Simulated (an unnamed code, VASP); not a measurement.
## Ge2TeS: VASP beside the unnamed code

```xyz
4
Lattice="2.0187 1.1655 6.5325 -2.0187 1.1655 6.5325 0.0000 -2.3310 6.5325" Properties=species:S:1:pos:R:3 pbc="T T T"
S     2.0187    1.1655    6.5325
Te    0.0000    0.0000    9.7987
Ge    0.0000    0.0000    5.0691
Ge    0.0000    0.0000   14.5283
```

Alike in both runs: task single point; functional r2SCAN; k mesh 6 × 6 × 6; no spin polarisation.

```csv
,VASP,unnamed code
version,VASP 6.6.1,unnamed code
potentials or method,"VASP PAW PBE potentials, release 64 (S, Te, Ge_d)","plane waves, PAW"
plane-wave cutoff (eV),520,500
occupations,"gaussian, width 0.01 eV",fixed
valence electrons in the cell,40,50
```

```csv
,VASP,unnamed code,unnamed code less VASP
gap on the k mesh at the Fermi level (eV),0.28,0.28,-0.002
pressure (GPa),-0.1,0.0,+0.09
rms of the force components (eV/Å),0.003,0.000,-0.0032
```

VASP's potentials were made for PBE, not for r2SCAN. Atom by atom the forces differ by 0.003 eV/Å (rms over components). VASP's potentials hold 40 valence electrons a cell and the unnamed code's 50, so a difference there can come from the potentials and not from the codes.

Spin-orbit coupling is off throughout.

How long it took:

- unnamed code: 7.2 s of wall time on 2 threads of an Arm Neoverse V1, started by `dft run input.yaml --threads 2 --pin off --max-ram 2764MiB --backend cpu --events-out ev --progress --plain --runs-dir out`.

Each time is that of a single run on a shared host, so it is rough. A time includes anything else that the run computed. The unnamed code was a development build. These times show the scale of the cost.
